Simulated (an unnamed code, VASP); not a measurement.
# Two plane-wave programs on YMn3

INCAR

```
SYSTEM = YMn3
PREC     = Accurate       ! precision mode
ENCUT    = 520            ! plane-wave cutoff, eV
EDIFF    = 1E-7           ! SCF threshold, eV
ISMEAR   = 0              ! smearing method
SIGMA    = 0.05           ! smearing width, eV
LREAL    = .FALSE.        ! projectors in reciprocal space
LASPH    = .TRUE.         ! aspherical terms in the spheres
NELM     = 150            ! most SCF steps
ALGO     = Fast           ! electronic algorithm
ISIF     = 2              ! what is computed and relaxed
LWAVE    = .FALSE.        ! write WAVECAR
LCHARG   = .FALSE.        ! write CHGCAR
ISPIN    = 2              ! spin polarisation
MAGMOM   = 0 3.72 3.72 3.72 ! initial moments
LORBIT   = 11             ! projections on sites
LMAXMIX  = 4              ! l up to which the mixer works
GGA      = PE             ! functional
NBANDS   = 37             ! bands
```

KPOINTS

```
regular mesh
0
G
  8 8 8
  0 0 0
```

Contents of POSCAR:

```
YMn3
1.0
    4.2394847800      0.0000000000      0.0000000000
    0.0000000000      4.2394847800      0.0000000000
    0.0000000000      0.0000000000      4.2394847800
Y Mn
1 3
Direct
    0.0000000000      0.0000000000      0.0000000000
    0.0000000000      0.5000000000      0.5000000000
    0.5000000000      0.5000000000      0.0000000000
    0.5000000000      0.0000000000      0.5000000000
```

Input for the unnamed code:

```yaml
crystal:
  lattice:
    - [4.23948478, 0.0, 0.0]
    - [0.0, 4.23948478, 0.0]
    - [0.0, 0.0, 4.23948478]
  atoms:
    - { symbol: "Y", position: [0.0, 0.0, 0.0] }
    - { symbol: Mn, position: [0.0, 0.5, 0.5], spin: 3.72 }
    - { symbol: Mn, position: [0.5, 0.5, 0.0], spin: 3.72 }
    - { symbol: Mn, position: [0.5, 0.0, 0.5], spin: 3.72 }
basis:
  ecutwfc: 420
  ecutrho_ratio: 4
kpoints:
  mp_grid: { grid: [8, 8, 8] }
hamiltonian:
  xc: pbe
scf:
  occupations: { method: gaussian, width: 0.05 }
output:
  forces: true
  stress: true
  eigenvalues: true
  populations: true
magnetization:
  spin_polarized: true
```

Alike in both runs: task single point; functional PBE; k mesh 8 × 8 × 8; occupations gaussian, width 0.05 eV; collinear spin.

```csv
,VASP,unnamed code
version,VASP 6.6.1,unnamed code
potentials or method,"VASP PAW PBE potentials, release 64 (Y_sv, Mn_pv)","scalar-relativistic, plane waves, PAW"
plane-wave cutoff (eV),520,420
valence electrons in the cell,50,56
```

|  | VASP | unnamed code | unnamed code less VASP |
| --- | --- | --- | --- |
| gap on the k mesh at the Fermi level (eV) | none | none | - |
| pressure (GPa) | -6.7 | -6.6 | 0.00 |
| net moment per atom (μB) | 2.47 | 2.47 | 0.000 |
| size of the moment on the site where the two differ most (μB) | 0.34 | 0.24 | -0.097 |

Site moments also hang on the region over which each program counts them. A gap of «none» marks a metal or a gap that the smearing closes. The functional is the same, so the differences come from potentials, cutoffs and numerics. VASP's potentials hold 50 valence electrons a cell and the unnamed code's 56, so a difference there can come from the potentials and not from the codes.

Run times:

|  | unnamed code | VASP |
| --- | --- | --- |
| wall time | 20 s | not given |
| run on | 2 threads | 1 core |
| processor | Arm Neoverse N1 | Intel Xeon Platinum 8259CL (Skylake/Cascade Lake) |
| launch command | `dft run input.yaml --threads 2 --pin off --max-ram 2662MiB --backend cpu --events-out ev --progress --plain --runs-dir out` | `mpirun -np 1 vasp_std > vasp.out` |

Each run was timed once on a shared host, so it is rough. A run may also have computed things that aren't shown. The unnamed code was a development build.
